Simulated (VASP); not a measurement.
Input of a VASP 6.6.1 run:

POSCAR

```
SiGe
1.0
    3.9097130899      0.0000000000      0.0000000000
   -1.9548565450      3.3859108574      0.0000000000
    0.0000000000      0.0000000000     24.6000000000
Ge Si
1 1
Direct
    0.3333333333      0.6666666667      0.3228975123
    0.6666666667      0.3333333333      0.3437691543
```

The input INCAR.step1:

```
SYSTEM = SiGe
ALGO     = Normal         ! electronic algorithm
DIPOL    = 0.5 0.5 0.333
EDIFF    = 1E-5           ! SCF threshold, eV
ENCUT    = 450            ! plane-wave cutoff, eV
GGA      = PE             ! functional
GGA_COMPAT= .False.      
IDIPOL   = 3            
ISMEAR   = -1             ! smearing method
LASPH    = .True.         ! aspherical terms in the spheres
LCHARG   = .False.        ! write CHGCAR
LDIPOL   = .True.       
LREAL    = .False.        ! projectors in reciprocal space
LWAVE    = .True.         ! write WAVECAR
NBANDS   = 16             ! bands
NELM     = 120            ! most SCF steps
NELMDL   = -8           
PREC     = Accurate       ! precision mode
SIGMA    = 0.02           ! smearing width, eV
```

File INCAR.step2:

```
SYSTEM = SiGe
ALGO     = Normal         ! electronic algorithm
DIPOL    = 0.5 0.5 0.333
EDIFF    = 1E-6           ! SCF threshold, eV
ENCUT    = 450            ! plane-wave cutoff, eV
GGA_COMPAT= .False.      
IDIPOL   = 3            
ISIF     = 2              ! what is computed and relaxed
ISMEAR   = -1             ! smearing method
ISTART   = 1            
LASPH    = .True.         ! aspherical terms in the spheres
LCHARG   = .False.        ! write CHGCAR
LDIPOL   = .True.       
LMIXTAU  = .True.       
LREAL    = .False.        ! projectors in reciprocal space
LWAVE    = .False.        ! write WAVECAR
METAGGA  = R2SCAN         ! meta-GGA
NBANDS   = 16             ! bands
NELM     = 120            ! most SCF steps
PREC     = Accurate       ! precision mode
SIGMA    = 0.02           ! smearing width, eV
```

KPOINTS

```
k-points
0
Gamma
  6 6 1
  0 0 0
```

Potentials or basis: VASP PAW PBE potentials, release 64 (Ge_d, Si).

Run with:

```console
$ cat potpaw_PBE.64/Ge_d/POTCAR potpaw_PBE.64/Si/POTCAR > POTCAR
$ cp INCAR.step1 INCAR
$ mpirun -np 1 vasp_std > vasp.out
$ cp INCAR.step2 INCAR
$ mpirun -np 1 vasp_std > vasp.out
```

Q: What does it give for the largest force?

A: 0.003 eV/Å.

Q: Predict the band gap on the k mesh.

A: 0.03 eV.

Forces on the atoms (eV/Å):
```
Ge   0.000  0.000 -0.003
Si   0.000  0.000  0.003
```

Caveat: semilocal functionals underestimate gaps, and a narrow one can read as zero; the PAW data sets were made with another functional, which shifts forces and pressure a little.

Cost: the r2SCAN single point behind this (2 atoms in its input) took 7.9 min on one MPI rank of Intel Xeon (Emerald Rapids). The host was shared, so the time is rough.
